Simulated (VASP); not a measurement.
# Ti (P6_3/mmc) in VASP: single point with PBE+D4

Aim: the single point of Ti with PBE+D4.

Program: VASP 6.6.1. These are calculated values, not measurements. Logs are shortened: lines on timing, memory, paths and dates and some standing lists are left out, and cuts for length are marked.

**1. The cell of the first run**

The structure is hexagonal, space group P6_3/mmc (No. 194). The conventional cell has a = 2.922 Å, b = 2.922 Å, c = 4.625 Å, α = 90.00°, β = 90.00°, γ = 120.00°. Ti (site symmetry -6m2) has 12 Ti at 2.86 to 2.92 Å within 3.8 Å.

**2. Single point, PBE+D4**

Input file INCAR:

```
SYSTEM = Ti
PREC = Accurate
ENCUT = 500
EDIFF = 1E-6
ISMEAR = 0
SIGMA = 0.1
LREAL = .False.
LASPH = .True.
NELM = 120
ALGO = Normal
ISIF = 2
LWAVE = .False.
LCHARG = .False.
GGA = PE
IVDW = 13
NBANDS = 19
GGA_COMPAT = .False.
```

Input file KPOINTS:

```
regular mesh
0
Gamma
  18 18 10
  0 0 0
```

Input file POSCAR:

```
Ti
1.0
    2.9221966290      0.0000000000      0.0000000000
   -1.4610983145      2.5306965155      0.0000000000
    0.0000000000      0.0000000000      4.6253692902
Ti
2
Direct
    0.3333333333      0.6666666667      0.2500000000
    0.6666666667      0.3333333333      0.7500000000
```

Potentials or basis: VASP PAW PBE potentials, release 64 (Ti_sv).

Launch:

```sh
> cat potpaw_PBE.64/Ti_sv/POTCAR > POTCAR
> mpirun -np 1 vasp_std > vasp.out
```

OUTCAR:

```text
SYSTEM = Ti
   PREC = Accurate
   ENCUT = 500
   EDIFF = 1E-6
   ISMEAR = 0
   LREAL = .False.
   LASPH = .True.
   NELM = 120
   ISIF = 2
   GGA = PE
   IVDW = 13

 ion  position               nearest neighbor table
   1  0.333  0.667  0.250-   2 2.86   2 2.86   2 2.86   2 2.86   2 2.86   2 2.86
   2  0.667  0.333  0.750-   1 2.86   1 2.86   1 2.86   1 2.86   1 2.86   1 2.86

  LATTYP: Found a hexagonal cell.
 ALAT       =     2.9221966290
 C/A-ratio  =     1.5828398556

  Lattice vectors:

 A1 = (   2.9221966290,   0.0000000000,   0.0000000000)
 A2 = (  -1.4610983145,   2.5306965155,   0.0000000000)
 A3 = (   0.0000000000,   0.0000000000,   4.6253692902)

Analysis of symmetry for initial positions (statically):
=====================================================================
 Subroutine PRICEL returns:
 Original cell was already a primitive cell.

 Routine SETGRP: Setting up the symmetry group for a
 hexagonal supercell.

 Subroutine GETGRP returns: Found 24 space group operations
 (whereof 12 operations were pure point group operations)
 out of a pool of 24 trial point group operations.

The static configuration has the point symmetry D_3d.
 The point group associated with its full space group is D_6h.

Analysis of symmetry for dynamics (positions and initial velocities):
=====================================================================
 Subroutine PRICEL returns:
 Original cell was already a primitive cell.

 Routine SETGRP: Setting up the symmetry group for a
 hexagonal supercell.

 Subroutine GETGRP returns: Found 24 space group operations
 (whereof 12 operations were pure point group operations)
 out of a pool of 24 trial point group operations.

The dynamic configuration has the point symmetry D_3d.
 The point group associated with its full space group is D_6h.

 Subroutine INISYM returns: Found 24 space group operations
 (whereof 12 operations are pure point group operations),
 and found     1 'primitive' translations

----------------------------------------------------------------------------------------

                                     Primitive cell

  volume of cell :      34.2055

  direct lattice vectors                    reciprocal lattice vectors
     2.922196629  0.000000000  0.000000000     0.342208320  0.197574066  0.000000000
    -1.461098315  2.530696515  0.000000000     0.000000000  0.395148132  0.000000000
     0.000000000  0.000000000  4.625369290     0.000000000  0.000000000  0.216198953

  length of vectors
     2.922196629  2.922196629  4.625369290     0.395148132  0.395148132  0.216198953

  position of ions in fractional coordinates (direct lattice)
     0.333333333  0.666666667  0.250000000
     0.666666667  0.333333333  0.750000000

  ion indices of the primitive-cell ions
   primitive index   ion index
                 1           1
                 2           2

----------------------------------------------------------------------------------------

 KPOINTS: regular mesh

Automatic generation of k-mesh.
 Grid dimensions read from file:
 generate k-points for:   18   18   10

 Generating k-lattice:

  Cartesian coordinates                     Fractional coordinates (reciprocal lattice)
     0.019011573  0.010976337  0.000000000     0.055555556  0.000000000  0.000000000
     0.000000000  0.021952674  0.000000000     0.000000000  0.055555556  0.000000000
     0.000000000  0.000000000  0.021619895     0.000000000  0.000000000  0.100000000

  Length of vectors
     0.021952674  0.021952674  0.021619895

  Shift w.r.t. Gamma in fractional coordinates (k-lattice)
     0.000000000  0.000000000  0.000000000

 Subroutine IBZKPT returns following result:
 ===========================================

 Found    222 irreducible k-points:

 Following reciprocal coordinates:
            Coordinates               Weight
  0.000000  0.000000  0.000000      1.000000
  0.055556 -0.000000  0.000000      6.000000
  0.111111 -0.000000  0.000000      6.000000
  0.166667 -0.000000  0.000000      6.000000
  0.222222 -0.000000  0.000000      6.000000
  0.277778  0.000000  0.000000      6.000000
[... 16 lines left out ...]
  0.333333  0.111111  0.000000     12.000000
  0.388889  0.111111  0.000000     12.000000
 [... further k-points ...]
   k-points           NKPTS =    222   k-points in BZ     NKDIM =    222   number of bands    NBANDS=     19
   number of dos      NEDOS =    301   number of ions     NIONS =      2
   total plane-waves  NPLWV =  20736
   dimension x,y,z NGX =    24 NGY =   24 NGZ =   36
   dimension x,y,z NGXF=    48 NGYF=   48 NGZF=   72
   ions per type =               2
   NGX,Y,Z   is equivalent  to a cutoff of  13.65, 13.65, 12.94 a.u.
   NGXF,Y,Z  is equivalent  to a cutoff of  27.31, 27.31, 25.88 a.u.
 SYSTEM =  Ti
   PREC   = accura    normal or accurate (medium, high low for compatibility)
   ISTART =      0    job   : 0-new  1-cont  2-samecut
   ICHARG =      2    charge: 1-file 2-atom 10-const
   ISPIN  =      1    spin polarized calculation?
   LNONCOLLINEAR =      F non collinear calculations
   LSORBIT =      F    spin-orbit coupling
   LASPH  =      T    aspherical Exc in radial PAW
   ENCUT  =  500.0 eV  36.75 Ry    6.06 a.u.   5.33  5.33  8.43*2*pi/ulx,y,z
   NELM   =    120;   NELMIN=  2; NELMDL= -5     # of ELM steps
   EDIFF  = 0.1E-05   stopping-criterion for ELM
   LREAL  =      F    real-space projection
   EDIFFG = 0.1E-04   stopping-criterion for IOM
   NSW    =      0    number of steps for IOM
   IBRION =     -1    ionic relax: 0-MD 1-quasi-New 2-CG
   NFREE  =      0    steps in history (QN), initial steepest desc. (CG)
   ISIF   =      2    stress and relaxation
   ISYM   =      2    0-nonsym 1-usesym 2-fastsym
   POTIM  = 0.5000    time-step for ionic-motion
   TEBEG  =    0.0;   TEEND  =   0.0 temperature during run
   PSTRESS=    0.0 pullay stress
   NELECT =      24.0000    total number of electrons
   NUPDOWN=      -1.0000    fix difference up-down
   EMIN   =  10.00;   EMAX   =-10.00  energy-range for DOS
   EFERMI =   0.00;   METHOD = LEGACY
   ISMEAR =     0;   SIGMA  =   0.10  broadening in eV -4-tet -1-fermi 0-gaus
   EFERMI_NEDOS =   21; number of points for ismear=-14 and -15
   IALGO  =     38    algorithm
   IMIX   =      4    mixing-type and parameters
     AMIX     =   0.40;   BMIX     =  1.00
     AMIX_MAG =   1.60;   BMIX_MAG =  1.00
  volume/ion in A,a.u.               =      17.10       115.42
  Fermi-wavevector in a.u.,A,eV,Ry     =   1.454722  2.749026 28.792859  2.116215
  Thomas-Fermi vector in A             =   2.571840
   LORBIT       =      0    0 simple, 1 ext, 2 COOP (PROOUT), +10 PAW based schemes
   GGA     = PE    functional components
   LHFCALC =     F    Hartree Fock is set to
   AEXX    =    0.0000 exact exchange contribution
   IVDW    =    13    specifies the selected vdW correction
   LEPSILON=     F    determine dielectric tensor
   LRPA    =     F    only Hartree local field effects (RPA)
 non-spin polarized calculation
 Gauss-broadening in eV      SIGMA  =   0.10
  energy-cutoff  :      500.00
  volume of cell :       34.21
 maximum number of plane-waves:       888
 NGX is ok and might be reduce to    24

 number of electron      23.9999999 magnetization

 Free energy of the ion-electron system (eV)
  ---------------------------------------------------
  ext. energy  EPLUGINS =         0.00000000
  ---------------------------------------------------
  free energy    TOTEN  =       -15.67439391 eV

  energy without entropy =      -15.66517040  energy(sigma->0) =      -15.66978216

 E-fermi :   8.5107     XC(G=0): -11.5703

 val. band max:        8.5015367864   @ k =   0.2778   0.2778   0.4000
 cond. band min:       8.5231190475   @ k =   0.0556  -0.0000   0.5000
 fundamental gap:      0.0215822611
 Fermi energy:         8.5106799640

 k-point     1 :       0.0000    0.0000    0.0000
  band No.  band energies     occupation
      1     -48.3356      2.00000
      2     -48.1898      2.00000
      3     -24.9423      2.00000
      4     -24.2673      2.00000
      5     -24.2673      2.00000
      6     -24.1973      2.00000
[... 11 lines left out ...]
     18      10.1473      0.00000
     19      11.7100      0.00000

 k-point     2 :       0.0556   -0.0000    0.0000
  band No.  band energies     occupation
      1     -48.3324      2.00000
      2     -48.1886      2.00000
      3     -24.9351      2.00000
      4     -24.2821      2.00000
      5     -24.2723      2.00000
      6     -24.2003      2.00000
[... 11 lines left out ...]
     18      10.0968      0.00000
     19      11.7376      0.00000

 k-point     3 :       0.1111   -0.0000    0.0000
  band No.  band energies     occupation
      1     -48.3230      2.00000
      2     -48.1850      2.00000
      3     -24.9141      2.00000
      4     -24.3245      2.00000
      5     -24.2863      2.00000
      6     -24.2208      2.00000
[... 11 lines left out ...]
     18      10.0116      0.00000
     19      11.8069      0.00000

 k-point     4 :       0.1667   -0.0000    0.0000
  band No.  band energies     occupation
      1     -48.3082      2.00000
      2     -48.1797      2.00000
      3     -24.8806      2.00000
      4     -24.3898      2.00000
      5     -24.3072      2.00000
      6     -24.2866      2.00000
[... 11 lines left out ...]
     18      10.2707      0.00000
     19      11.8916      0.00000

 k-point     5 :       0.2222   -0.0000    0.0000
  band No.  band energies     occupation
      1     -48.2896      2.00000
      2     -48.1737      2.00000
      3     -24.8367      2.00000
      4     -24.4705      2.00000
      5     -24.3653      2.00000
      6     -24.3320      2.00000
[... 11 lines left out ...]
     18      10.6058      0.00000
     19      11.9717      0.00000

 k-point     6 :       0.2778    0.0000    0.0000
  band No.  band energies     occupation
      1     -48.2688      2.00000
      2     -48.1682      2.00000
      3     -24.7856      2.00000
      4     -24.5570      2.00000
      5     -24.4469      2.00000
      6     -24.3577      2.00000
[... 11 lines left out ...]
     18      10.9882      0.00000
     19      12.0373      0.00000

 k-point     7 :       0.3333   -0.0000    0.0000
  band No.  band energies     occupation
      1     -48.2480      2.00000
      2     -48.1642      2.00000
      3     -24.7310      2.00000
      4     -24.6386      2.00000
      5     -24.5218      2.00000
      6     -24.3814      2.00000
[... 11 lines left out ...]
     18      11.3819      0.00000
     19      12.0857      0.00000

 k-point     8 :       0.3889   -0.0000    0.0000
  band No.  band energies     occupation
      1     -48.2295      2.00000
      2     -48.1625      2.00000
      3     -24.7052      2.00000
      4     -24.6786      2.00000
      5     -24.5817      2.00000
      6     -24.4004      2.00000
[... 256 lines left out ...]
 k-point    20 :       0.1667    0.1111    0.0000
  band No.  band energies     occupation
      1     -48.2822      2.00000
      2     -48.1715      2.00000
      3     -24.8187      2.00000
      4     -24.4751      2.00000
      5     -24.4311      2.00000
      6     -24.3149      2.00000
[... 11 lines left out ...]
     18      10.8917      0.00000
     19      11.9438      0.00000

 k-point    21 :       0.2222    0.1111    0.0000
  band No.  band energies     occupation
      1     -48.2623      2.00000
      2     -48.1666      2.00000
      3     -24.7688      2.00000
      4     -24.5535      2.00000
      5     -24.4894      2.00000
      6     -24.3540      2.00000
[... 11 lines left out ...]
     18      11.3338      0.00000
     19      11.9854      0.00000

 k-point    22 :       0.2778    0.1111    0.0000
  band No.  band energies     occupation
      1     -48.2423      2.00000
      2     -48.1634      2.00000
      3     -24.7154      2.00000
      4     -24.6297      2.00000
      5     -24.5406      2.00000
      6     -24.3915      2.00000
[... 11 lines left out ...]
     18      11.8106      0.00000
     19      12.0174      0.00000

 k-point    23 :       0.3333    0.1111    0.0000
  band No.  band energies     occupation
      1     -48.2243      2.00000
      2     -48.1623      2.00000
      3     -24.6919      2.00000
      4     -24.6634      2.00000
      5     -24.5816      2.00000
      6     -24.4218      2.00000
[... 11 lines left out ...]
     18      12.0388      0.00000
     19      12.3036      0.00000

 k-point    24 :       0.3889    0.1111    0.0000
  band No.  band energies     occupation
      1     -48.2110      2.00000
      2     -48.1632      2.00000
      3     -24.7324      2.00000
      4     -24.6215      2.00000
      5     -24.6084      2.00000
      6     -24.4414      2.00000
[... 11 lines left out ...]
     18      12.0507      0.00000
     19      12.8012      0.00000

 [... further k-points ...]

------------------------ aborting loop because EDIFF is reached ----------------------------------------

  DFT-D4 for vdW energy calculation

  Edisp (eV):   -0.40957

  FORCE on cell =-STRESS in cart. coord.  units (eV):
  Direction    XX          YY          ZZ          XY          YZ          ZX
  --------------------------------------------------------------------------------------
  -------------------------------------------------------------------------------------
  Total      -0.05978    -0.05978    -0.06228    -0.00000     0.00000     0.00000
  in kB      -2.79986    -2.79986    -2.91740    -0.00000     0.00000     0.00000
  external pressure =       -2.84 kB  Pullay stress =        0.00 kB

 VOLUME and BASIS-vectors are now :
 -----------------------------------------------------------------------------
  energy-cutoff  :      500.00
  volume of cell :       34.21
      direct lattice vectors                 reciprocal lattice vectors
     2.922196629  0.000000000  0.000000000     0.342208320  0.197574066  0.000000000
    -1.461098315  2.530696515  0.000000000     0.000000000  0.395148132  0.000000000
     0.000000000  0.000000000  4.625369290     0.000000000  0.000000000  0.216198953

 POSITION                                       TOTAL-FORCE (eV/Angst)
 -----------------------------------------------------------------------------------
     -0.00000      1.68713      1.15634        -0.000000      0.000000      0.000000
      1.46110      0.84357      3.46903         0.000000      0.000000      0.000000
 -----------------------------------------------------------------------------------
    total drift:                               -0.000000      0.000000     -0.000000

  FREE ENERGIE OF THE ION-ELECTRON SYSTEM (eV)
  ---------------------------------------------------
  free  energy   TOTEN  =       -16.0839592564 eV

  energy  without entropy=      -16.0747357486  energy(sigma->0) =      -16.07934750
```

Wall time 99 s (1 thread of Intel Xeon (Emerald Rapids), shared host); peak memory 0.24 GiB.

What came out:

```
Free energy                : -16.0840 eV
Pressure                   : -0.3 GPa
Band gap on the k mesh     : zero (bands 12 and 13 overlap by 1.11 eV)
Dispersion energy per atom : -0.205 eV
```

Levels at points of the mesh, in eV from the Fermi level:
```
           k point  band 8  band 9  band 10  band 11  band 12  band 13  band 14  band 15  band 16  band 17
(0.00, 0.00, 0.00)  -32.67   -6.26    -2.74     0.77     0.77     0.81     0.89     1.28     1.28     1.64
(0.50, 0.00, 0.00)  -32.75   -2.38    -2.21    -1.89    -0.63     0.47     0.63     1.19     3.39     3.63
(0.00, 0.00, 0.50)  -32.73   -4.38    -4.38     0.08     0.08     0.67     0.67     0.67     0.67     2.84
(0.50, 0.00, 0.50)  -32.84   -2.59    -2.59    -0.84    -0.84     1.36     1.36     1.75     1.75     3.53
```

The gap in the log of VASP goes by the Fermi energy; the results here count the filled bands.